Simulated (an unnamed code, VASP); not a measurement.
## YN: VASP beside the unnamed code

INCAR

```
PREC = Accurate
ENCUT = 600
EDIFF = 1E-6
ISMEAR = -1
SIGMA = 0.02
LREAL = F
LASPH = T
NELM = 120
ALGO = Normal
ISIF = 2
LWAVE = F
LCHARG = F
GGA = PE
NBANDS = 24
GGA_COMPAT = F
```

File KPOINTS:

```
Automatic mesh
0
Gamma
  12 12 6
```

Contents of POSCAR:

```
YN
1.0
    4.0190018178      0.0419985690      0.0000000000
   -1.9731290812      3.4595583876      0.0000000000
    0.0000000000      0.0000000000      4.9039910628
Y N
2 2
Direct
    0.3304993369      0.6667686830      0.7500000000
    0.6695006631      0.3332313170      0.2500000000
    0.3316589682      0.6667190742      0.2500000000
    0.6683410318      0.3332809258      0.7500000000
```

Input for the unnamed code:

```yaml
crystal:
  lattice:
    - [4.0190018178, 0.041998569, 0.0]
    - [-1.9731290812, 3.4595583876, 0.0]
    - [0.0, 0.0, 4.9039910628]
  atoms:
    - { symbol: "Y", position: [0.3304993369, 0.666768683, 0.75] }
    - { symbol: "Y", position: [0.6695006631, 0.333231317, 0.25] }
    - { symbol: "N", position: [0.3316589682, 0.6667190742, 0.25] }
    - { symbol: "N", position: [0.6683410318, 0.3332809258, 0.75] }
kpoints:
  mp_grid: { grid: [12, 12, 6] }
  band_path:
    path:
      - [0.0, 0.0, 0.0]
      - [0.5, 0.0, 0.0]
      - [0.3333333333, 0.3333333333, 0.0]
      - [0.0, 0.0, 0.5]
      - [0.5, 0.0, 0.5]
      - [0.3333333333, 0.3333333333, 0.5]
      - [0.333333, 0.338542, 0.0]
    npoints: 1
hamiltonian:
  xc: pbe
scf:
  occupations: { method: fermi_dirac, width: 0.02 }
  n_extra_bands: 5
output:
  forces: true
  stress: true
  eigenvalues: true
```

Change from the starting cell: shear_xy strain +2.1%.

Alike in both runs: task single point; functional PBE; k mesh 12 × 12 × 6; occupations fermi-dirac, width 0.02 eV; no spin polarisation.

```csv
,VASP,unnamed code
version,VASP 6.6.1,unnamed code
potentials or method,"VASP PAW PBE potentials, release 64 (Y_sv, N)","plane waves, PAW"
plane-wave cutoff (eV),600,420
valence electrons in the cell,32,32
```

The unnamed code gave:

* pressure (GPa): 0.8
* traceless stress, the component that is largest in VASP (GPa): -0.41

**Question.** Which values does VASP return?

**Answer.** Pressure (GPa): 0.6; traceless stress, the component that is largest in VASP (GPa): -0.41.

How long it took:

- unnamed code: 5.7 s of wall time on 4 threads of an Arm Neoverse V2, started by `dft run input.yaml --threads 4 --pin off --max-ram 4608MiB --backend cpu --events-out ev --progress --plain --runs-dir out`.

Each time is that of a single run on a shared host, so it is rough. A run may also have computed things that aren't shown. The unnamed code was a development build. These times show the scale of the cost.
